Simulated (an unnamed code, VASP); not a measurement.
Ir in VASP and in the unnamed code

The input INCAR:

```
ALGO = Normal
EDIFF = 1E-7
ENCUT = 520
ISIF = 2
ISMEAR = 0
LASPH = T
LCHARG = F
LREAL = F
LWAVE = F
NBANDS = 10
NELM = 100
PREC = Accurate
SIGMA = 0.15
```

Contents of KPOINTS:

```
k-points
0
Gamma
  22 22 22
```

POSCAR

```
Ir
1.0
    0.0000000000      2.0583851465      1.6327110982
    2.0583851465      0.0000000000      1.6327110982
    2.0583851465      2.0583851465      0.0000000000
Ir
1
Direct
    0.0000000000      0.0000000000      0.0000000000
```

Input for the unnamed code:

```yaml
crystal:
  lattice:
    - [0.0, 2.0583851465, 1.6327110982]
    - [2.0583851465, 0.0, 1.6327110982]
    - [2.0583851465, 2.0583851465, 0.0]
  atoms:
    - { symbol: Ir, position: [0.0, 0.0, 0.0] }
basis:
  ecutwfc: 420
kpoints:
  mp_grid: { grid: [22, 22, 22] }
hamiltonian:
  xc: lda
  pseudopotentials: { kind: paw, paw: { folder: soft_1 } }
scf:
  occupations: { method: gaussian, width: 0.15 }
output:
  forces: true
  stress: true
  eigenvalues: true
```

Alike in both runs: task single point; functional LDA; k mesh 22 × 22 × 22; occupations gaussian, width 0.15 eV; no spin polarisation.

|  | VASP | unnamed code |
| --- | --- | --- |
| version | VASP 6.6.1 | unnamed code |
| potentials or method | VASP PAW LDA potentials, release 64 (Ir), cutoff 520 eV | scalar-relativistic, plane waves, PAW |
| valence electrons in the cell | 9 | 17 |

|  | VASP | unnamed code | unnamed code less VASP |
| --- | --- | --- | --- |
| gap on the k mesh at the Fermi level (eV) | none | none | - |
| pressure (GPa) | 11.9 | 9.2 | -2.69 |
| traceless stress, the component that is largest in VASP (GPa) | 35.75 | 36.02 | +0.277 |

LDA's correlation is that of Perdew and Zunger in VASP and of Perdew and Wang (1992) in the unnamed code. A gap of «none» marks a metal or a gap that the smearing closes. VASP's potentials hold 9 valence electrons a cell and the unnamed code's 17, so a difference there can come from the potentials and not from the codes.

Neither program's run includes spin-orbit coupling.

Cost of the runs:

- unnamed code: 8.2 s of wall time on 1 thread of an Intel Xeon Platinum 8223CL (Skylake/Cascade Lake), started by `dft run input.yaml --threads 1 --pin off --max-ram 2048MiB --backend cpu --events-out ev --progress --plain --runs-dir out`.

Each run was timed once on a shared host, so it is rough. A time includes anything else that the run computed. The unnamed code was a development build. These times show the scale of the cost.
